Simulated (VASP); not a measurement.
A run of VASP 6.6.1:

INCAR

```
SYSTEM = BN
PREC = Accurate
ENCUT = 600
EDIFF = 1E-6
ISMEAR = 0
SIGMA = 0.05
LREAL = .FALSE.
LASPH = .TRUE.
NELM = 200
ALGO = Normal
ISIF = 2
LWAVE = .FALSE.
LCHARG = .FALSE.
ISPIN = 2
MAGMOM = -1 2 1 1
LORBIT = 11
GGA = PE
NBANDS = 20
GGA_COMPAT = .FALSE.
```

File KPOINTS:

```
Automatic mesh
0
G
  16 16 4
  0 0 0
```

Contents of POSCAR:

```
BN
1.0
    2.5121807812      0.0000000000      0.0000000000
   -1.2560903906      2.1756123754      0.0000000000
    0.0000000000      0.0000000000      8.3870044136
B N
2 2
Direct
    0.3333333333      0.6666666667      0.2500000000
    0.6666666667      0.3333333333      0.7500000000
    0.3333333333      0.6666666667      0.7500000000
    0.6666666667      0.3333333333      0.2500000000
```

Potentials or basis: VASP PAW PBE potentials, release 64 (B, N).

Launch:

```sh
$ cat potpaw_PBE.64/B/POTCAR potpaw_PBE.64/N/POTCAR > POTCAR
$ mpirun -np 1 vasp_std > vasp.out
```

Hardware: 1 thread of Oxide Virtual Turin-like Processor, with other jobs on the host.

Problem. Estimate the wall time of this run.

Solution. It took 4.8 min on 1 thread of Oxide Virtual Turin-like Processor, on a shared host, peak memory 0.25 GiB. Counts: scf iterations 17, k points 90.
